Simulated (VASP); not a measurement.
Here is a VASP 6.6.1 calculation.

The input INCAR:

```
SYSTEM = SnO2
  PREC = Accurate
  ENCUT = 520
  EDIFF = 1E-7
  ISMEAR = -1
  SIGMA = 0.05
  LREAL = .FALSE.
  LASPH = .TRUE.
  NELM = 100
  ALGO = Normal
  ISIF = 2
  LWAVE = .FALSE.
  LCHARG = .FALSE.
  GGA = PS
  IVDW = 12
  NBANDS = 64
```

File KPOINTS:

```
regular mesh
0
G
  5 5 5
  0 0 0
```

File POSCAR:

```
SnO2
1.0
    5.0881063462      0.0000000000      0.0000000000
    0.0000000000      5.0881063462      0.0000000000
    0.0000000000      0.0000000000      5.0881063462
Sn O
4 8
Direct
    0.0000000000      0.0000000000      0.0000000000
    0.5000000000      0.0000000000      0.5000000000
    0.5000000000      0.5000000000      0.0000000000
    0.0000000000      0.5000000000      0.5000000000
    0.6601636701      0.8398363299      0.1601636701
    0.8398363299      0.1601636701      0.6601636701
    0.1601636701      0.6601636701      0.8398363299
    0.3398363299      0.3398363299      0.3398363299
    0.6601636701      0.6601636701      0.6601636701
    0.8398363299      0.3398363299      0.1601636701
    0.1601636701      0.8398363299      0.3398363299
    0.3398363299      0.1601636701      0.8398363299
```

Potentials or basis: VASP PAW PBE potentials, release 64 (Sn_d, O).

Launch:

```console
$ cat potpaw_PBE.64/Sn_d/POTCAR potpaw_PBE.64/O/POTCAR > POTCAR
$ mpirun -np 1 vasp_std > vasp.out
```

**Question.** Estimate the band gap on the k mesh.

**Answer.** 1.00 eV (least direct gap 1.07 eV).

**Question.** Predict the pressure.

**Answer.** 0.7 GPa.

Caveat: the PAW data sets were made with another functional, which shifts forces and pressure a little; spin-orbit coupling is left out, which moves the levels of the heavy elements; an odd mesh through Γ misses points on the zone boundary, where band edges can lie.

Cost: the PBEsol+D3(BJ) single point behind this (12 atoms in its input) took 51 s of wall time on one MPI rank of Intel Xeon 6975P-C (Granite Rapids). The host was shared, so the time is rough.
